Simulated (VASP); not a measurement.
# Si (Fm-3m) in VASP: single point with r2SCAN

Aim: the single point of Si with r2SCAN.

All numbers are computed with VASP 6.6.1; they aren't measurements. Logs are shortened: lines on timing, memory, paths and dates and some standing lists are left out, and cuts for length are marked.

## 1. The cell of the first run

The structure is cubic, space group Fm-3m (No. 225). Conventional cell: a = 3.822 Å, b = 3.822 Å, c = 3.822 Å, α = 90.00°, β = 90.00°, γ = 90.00°. Within 3.6 Å of Si (site symmetry m-3m) lie 12 Si at 2.70 Å.

This isn't the form of Si at room conditions, which is diamond.

## 2. Single point, r2SCAN

POSCAR reads:

```
Si
1.0
    0.0000000000      1.9108305409      1.9108305409
    1.9108305409      0.0000000000      1.9108305409
    1.9108305409      1.9108305409      0.0000000000
Si
1
Direct
    0.0000000000      0.0000000000      0.0000000000
```

INCAR.step1 reads:

```
PREC = Accurate
ENCUT = 550
ISMEAR = -5
SIGMA = 0.15
LREAL = F
LASPH = T
NELM = 120
NBANDS = 8
GGA = PE
ALGO = Normal
EDIFF = 1E-5
LWAVE = T
LCHARG = F
GGA_COMPAT = F
```

INCAR.step2 reads:

```
PREC = Accurate
ENCUT = 550
EDIFF = 1E-6
ISMEAR = -5
SIGMA = 0.15
LREAL = F
LASPH = T
NELM = 120
ALGO = Normal
ISIF = 2
LWAVE = F
LCHARG = F
METAGGA = R2SCAN
LMIXTAU = T
NBANDS = 8
ISTART = 1
GGA_COMPAT = F
```

KPOINTS reads:

```
Automatic mesh
0
Gamma
  24 24 24
```

Potentials or basis: VASP PAW PBE potentials, release 64 (Si).

Started as:

```
cat potpaw_PBE.64/Si/POTCAR > POTCAR
cp INCAR.step1 INCAR
mpirun -np 1 vasp_std > vasp.out
cp INCAR.step2 INCAR
mpirun -np 1 vasp_std > vasp.out
```

OUTCAR:

```text
PREC = Accurate
   ENCUT = 550
   EDIFF = 1E-6
   ISMEAR = -5
   LREAL = F
   LASPH = T
   NELM = 120
   ISIF = 2
   METAGGA = R2SCAN
   ISTART = 1

 ion  position               nearest neighbor table
   1  0.000  0.000  0.000-

  LATTYP: Found a face centered cubic cell.
 ALAT       =     3.8216610818

  Lattice vectors:

 A1 = (   0.0000000000,   1.9108305409,   1.9108305409)
 A2 = (   1.9108305409,   0.0000000000,   1.9108305409)
 A3 = (   1.9108305409,   1.9108305409,   0.0000000000)

Analysis of symmetry for initial positions (statically):
=====================================================================
 Subroutine PRICEL returns:
 Original cell was already a primitive cell.

 Routine SETGRP: Setting up the symmetry group for a
 face centered cubic supercell.

 Subroutine GETGRP returns: Found 48 space group operations
 (whereof 48 operations were pure point group operations)
 out of a pool of 48 trial point group operations.

The static configuration has the point symmetry O_h .

Analysis of symmetry for dynamics (positions and initial velocities):
=====================================================================
 Subroutine PRICEL returns:
 Original cell was already a primitive cell.

 Routine SETGRP: Setting up the symmetry group for a
 face centered cubic supercell.

 Subroutine GETGRP returns: Found 48 space group operations
 (whereof 48 operations were pure point group operations)
 out of a pool of 48 trial point group operations.

The dynamic configuration has the point symmetry O_h .

 Subroutine INISYM returns: Found 48 space group operations
 (whereof 48 operations are pure point group operations),
 and found     1 'primitive' translations

----------------------------------------------------------------------------------------

                                     Primitive cell

  volume of cell :      13.9539

  direct lattice vectors                    reciprocal lattice vectors
     0.000000000  1.910830541  1.910830541    -0.261666322  0.261666322  0.261666322
     1.910830541  0.000000000  1.910830541     0.261666322 -0.261666322  0.261666322
     1.910830541  1.910830541  0.000000000     0.261666322  0.261666322 -0.261666322

  length of vectors
     2.702322466  2.702322466  2.702322466     0.453219365  0.453219365  0.453219365

  position of ions in fractional coordinates (direct lattice)
     0.000000000  0.000000000  0.000000000

  ion indices of the primitive-cell ions
   primitive index   ion index
                 1           1

----------------------------------------------------------------------------------------

 KPOINTS: Automatic mesh

Automatic generation of k-mesh.
 Grid dimensions read from file:
 generate k-points for:   24   24   24

 Generating k-lattice:

  Cartesian coordinates                     Fractional coordinates (reciprocal lattice)
    -0.010902763  0.010902763  0.010902763     0.041666667  0.000000000  0.000000000
     0.010902763 -0.010902763  0.010902763     0.000000000  0.041666667  0.000000000
     0.010902763  0.010902763 -0.010902763     0.000000000  0.000000000  0.041666667

  Length of vectors
     0.018884140  0.018884140  0.018884140

  Shift w.r.t. Gamma in fractional coordinates (k-lattice)
     0.000000000  0.000000000  0.000000000

 TETIRR: Found   1864 inequivalent tetrahedra from    82944

 Subroutine IBZKPT returns following result:
 ===========================================

 Found    413 irreducible k-points:

 Following reciprocal coordinates:
            Coordinates               Weight
  0.000000  0.000000  0.000000      1.000000
  0.041667  0.000000  0.000000      8.000000
  0.083333  0.000000  0.000000      8.000000
  0.125000  0.000000  0.000000      8.000000
  0.166667  0.000000  0.000000      8.000000
  0.208333  0.000000  0.000000      8.000000
[... 16 lines left out ...]
  0.416667  0.041667  0.000000     24.000000
  0.458333  0.041667  0.000000     24.000000
 [... further k-points ...]
   k-points           NKPTS =    413   k-points in BZ     NKDIM =    413   number of bands    NBANDS=      8
   number of dos      NEDOS =    301   number of ions     NIONS =      1
   total plane-waves  NPLWV =  13824
   dimension x,y,z NGX =    24 NGY =   24 NGZ =   24
   dimension x,y,z NGXF=    48 NGYF=   48 NGZF=   48
   ions per type =               1
   NGX,Y,Z   is equivalent  to a cutoff of  14.76, 14.76, 14.76 a.u.
   NGXF,Y,Z  is equivalent  to a cutoff of  29.53, 29.53, 29.53 a.u.
 SYSTEM =  unknown system
   PREC   = accura    normal or accurate (medium, high low for compatibility)
   ISTART =      1    job   : 0-new  1-cont  2-samecut
   ICHARG =      0    charge: 1-file 2-atom 10-const
   ISPIN  =      1    spin polarized calculation?
   LNONCOLLINEAR =      F non collinear calculations
   LSORBIT =      F    spin-orbit coupling
   LASPH  =      T    aspherical Exc in radial PAW
   ENCUT  =  550.0 eV  40.42 Ry    6.36 a.u.   5.17  5.17  5.17*2*pi/ulx,y,z
   NELM   =    120;   NELMIN=  2; NELMDL=  0     # of ELM steps
   EDIFF  = 0.1E-05   stopping-criterion for ELM
   LREAL  =      F    real-space projection
   EDIFFG = 0.1E-04   stopping-criterion for IOM
   NSW    =      0    number of steps for IOM
   IBRION =     -1    ionic relax: 0-MD 1-quasi-New 2-CG
   NFREE  =      0    steps in history (QN), initial steepest desc. (CG)
   ISIF   =      2    stress and relaxation
   ISYM   =      2    0-nonsym 1-usesym 2-fastsym
   POTIM  = 0.5000    time-step for ionic-motion
   TEBEG  =    0.0;   TEEND  =   0.0 temperature during run
   PSTRESS=    0.0 pullay stress
   NELECT =       4.0000    total number of electrons
   NUPDOWN=      -1.0000    fix difference up-down
   EMIN   =  10.00;   EMAX   =-10.00  energy-range for DOS
   EFERMI =   0.00;   METHOD = LEGACY
   ISMEAR =    -5;   SIGMA  =   0.15  broadening in eV -4-tet -1-fermi 0-gaus
   EFERMI_NEDOS =   21; number of points for ismear=-14 and -15
   IALGO  =     38    algorithm
   IMIX   =      4    mixing-type and parameters
     AMIX     =   0.40;   BMIX     =  1.00
     AMIX_MAG =   1.60;   BMIX_MAG =  1.00
  volume/ion in A,a.u.               =      13.95        94.17
  Fermi-wavevector in a.u.,A,eV,Ry     =   1.079434  2.039834 15.853198  1.165177
  Thomas-Fermi vector in A             =   2.215399
   LORBIT       =      0    0 simple, 1 ext, 2 COOP (PROOUT), +10 PAW based schemes
   METAGGA = R2SCAN    functional components
   LHFCALC =     F    Hartree Fock is set to
   AEXX    =    0.0000 exact exchange contribution
   IVDW    =     0    specifies the selected vdW correction
   LEPSILON=     F    determine dielectric tensor
   LRPA    =     F    only Hartree local field effects (RPA)
 non-spin polarized calculation
 Fermi weights with tetrahedron method with Bloechl corrections
  energy-cutoff  :      550.00
  volume of cell :       13.95
 maximum number of plane-waves:       424
 NGX is ok and might be reduce to    24

 number of electron       4.0000000 magnetization

 Free energy of the ion-electron system (eV)
  ---------------------------------------------------
  ext. energy  EPLUGINS =         0.00000000
  ---------------------------------------------------
  free energy    TOTEN  =        -8.02834482 eV

  energy without entropy =       -8.02834482  energy(sigma->0) =       -8.02834482

 E-fermi :  10.7689     XC(G=0): -12.1404

 val. band max:       10.9326775396   @ k =   0.5000   0.3750   0.1250
 cond. band min:      10.6389453433   @ k =   0.5000   0.3333   0.0417
 fundamental gap:     -0.2937321963
 Fermi energy:        10.7688706480

 k-point     1 :       0.0000    0.0000    0.0000
  band No.  band energies     occupation
      1      -5.0324      2.00000
      2      23.1585      0.00000
      3      23.1585      0.00000
      4      23.1585      0.00000
      5      23.4822      0.00000
      6      23.4822      0.00000
      7      23.4822      0.00000
      8      29.0904      0.00000

 k-point     2 :       0.0417    0.0000    0.0000
  band No.  band energies     occupation
      1      -4.9773      2.00000
      2      21.6586      0.00000
      3      22.6061      0.00000
      4      22.6061      0.00000
      5      24.1069      0.00000
      6      24.1069      0.00000
      7      24.4822      0.00000
      8      29.5704      0.00000

 k-point     3 :       0.0833    0.0000    0.0000
  band No.  band energies     occupation
      1      -4.8119      2.00000
      2      19.7777      0.00000
      3      22.0011      0.00000
      4      22.0011      0.00000
      5      24.9125      0.00000
      6      24.9125      0.00000
      7      25.0219      0.00000
      8      30.0019      0.00000

 k-point     4 :       0.1250    0.0000    0.0000
  band No.  band energies     occupation
      1      -4.5367      2.00000
      2      17.8234      0.00000
      3      21.4779      0.00000
      4      21.4779      0.00000
      5      25.1772      0.00000
      6      25.6866      0.00000
      7      25.6866      0.00000
      8      29.2615      0.00000

 k-point     5 :       0.1667    0.0000    0.0000
  band No.  band energies     occupation
      1      -4.1519      2.00000
      2      15.8730      0.00000
      3      21.0428      0.00000
      4      21.0428      0.00000
      5      25.1685      0.00000
      6      26.1486      0.00000
      7      26.1486      0.00000
      8      28.8742      0.00000
[... 177 lines left out ...]
 k-point    22 :       0.3750    0.0417    0.0000
  band No.  band energies     occupation
      1      -0.8827      2.00000
      2       7.6130      2.00000
      3      19.3128      0.00000
      4      20.3658      0.00000
      5      22.4125      0.00000
      6      24.3079      0.00000
      7      25.5832      0.00000
      8      29.4068      0.00000

 k-point    23 :       0.4167    0.0417    0.0000
  band No.  band energies     occupation
      1       0.1054      2.00000
      2       6.0684      2.00000
      3      19.3936      0.00000
      4      20.1665      0.00000
      5      22.0896      0.00000
      6      23.7171      0.00000
      7      25.6606      0.00000
      8      28.8438      0.00000

 k-point    24 :       0.4583    0.0417    0.0000
  band No.  band energies     occupation
      1       1.1933      2.00000
      2       4.6194      2.00000
      3      19.5538      0.00000
      4      19.9082      0.00000
      5      22.0069      0.00000
      6      23.2246      0.00000
      7      25.7420      0.00000
      8      28.4358      0.00000

 [... further k-points ...]
[... 5 lines left out ...]
  --------------------------------------------------------------------------------------
  -------------------------------------------------------------------------------------
  Total       -0.0758143     -0.0758143     -0.0758143     -0.0000000      0.0000000     -0.0000000
  in kB       -8.7049267     -8.7049267     -8.7049267     -0.0000000      0.0000000     -0.0000000
  external PRESSURE =      -8.7049267 kB  Pullay stress =       0.0000000 kB

 VOLUME and BASIS-vectors are now :
 -----------------------------------------------------------------------------
  energy-cutoff  :      550.00
  volume of cell :       13.95
      direct lattice vectors                 reciprocal lattice vectors
     0.000000000  1.910830541  1.910830541    -0.261666322  0.261666322  0.261666322
     1.910830541  0.000000000  1.910830541     0.261666322 -0.261666322  0.261666322
     1.910830541  1.910830541  0.000000000     0.261666322  0.261666322 -0.261666322

 POSITION                                       TOTAL-FORCE (eV/Angst)
 -----------------------------------------------------------------------------------
      0.00000      0.00000      0.00000        -0.000000      0.000000     -0.000000
 -----------------------------------------------------------------------------------
    total drift:                                0.000000     -0.000000     -0.000000

  FREE ENERGIE OF THE ION-ELECTRON SYSTEM (eV)
  ---------------------------------------------------
  free  energy   TOTEN  =        -8.0283448208 eV

  energy  without entropy=       -8.0283448208  energy(sigma->0) =       -8.02834482
```

Run time: 94 s. Hardware: 1 thread of Intel Xeon Platinum 8375C at 2.90GHz (Ice Lake), shared host; peak memory 0.17 GiB.

Results:

```
Free energy            : -8.0283 eV
Pressure               : -0.9 GPa
Band gap on the k mesh : zero (bands 2 and 3 overlap by 15.80 eV)
```

Levels at points of the mesh, in eV from the Fermi level:
| k point | band 1 | band 2 | band 3 | band 4 | band 5 | band 6 | band 7 |
| --- | --- | --- | --- | --- | --- | --- | --- |
| (0.00, 0.00, 0.00) | -15.80 | 12.39 | 12.39 | 12.39 | 12.71 | 12.71 | 12.71 |
| (0.50, 0.00, 0.00) | -8.20 | -7.80 | 9.50 | 9.50 | 11.50 | 11.50 | 14.63 |
| (0.50, 0.50, 0.00) | -6.06 | -4.75 | 3.45 | 3.45 | 4.41 | 7.61 | 26.61 |

Caveat: the PAW data sets were made with another functional, which shifts forces and pressure a little; tetrahedron occupations give inexact forces and stress in metals.
